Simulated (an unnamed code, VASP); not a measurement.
NaGa3 in VASP and in the unnamed code

```
Na Ga
1.0
     4.25268    0.00090    0.02350
     0.00090    4.27544   -0.06374
     0.02350   -0.06374    4.30665
Na Ga
1 3
Cartesian
  0.0305 -0.0545 4.3051
  4.2519 2.1071 2.1880
  2.1441 -0.0116 2.1944
  2.1146 2.0533 4.2814
```

Alike in both runs: task single point; functional LDA; k mesh 4 × 4 × 4; no spin polarisation.

```csv
,VASP,unnamed code
version,VASP 6.6.1,unnamed code
potentials or method,"VASP PAW LDA potentials, release 64 (Na_pv, Ga_d), cutoff 520 eV","plane waves, PAW"
occupations,"methfessel-paxton of order 1, width 0.1 eV",cold
valence electrons in the cell,46,48
```

|  | VASP | unnamed code | unnamed code less VASP |
| --- | --- | --- | --- |
| pressure (GPa) | -2.6 | -2.7 | -0.08 |
| traceless stress, the component that is largest in VASP (GPa) | 0.98 | 0.97 | -0.008 |
| rms of the force components (eV/Å) | 0.082 | 0.081 | -0.0009 |

LDA's correlation is that of Perdew and Zunger in VASP and of Perdew and Wang (1992) in the unnamed code. Atom by atom the forces differ by 0.001 eV/Å (rms over components). VASP's potentials hold 46 valence electrons a cell and the unnamed code's 48, so a difference there can come from the potentials and not from the codes. The unnamed code's warnings: stress scf threshold loose.

The k mesh is coarse, so the values compare programs but aren't converged.
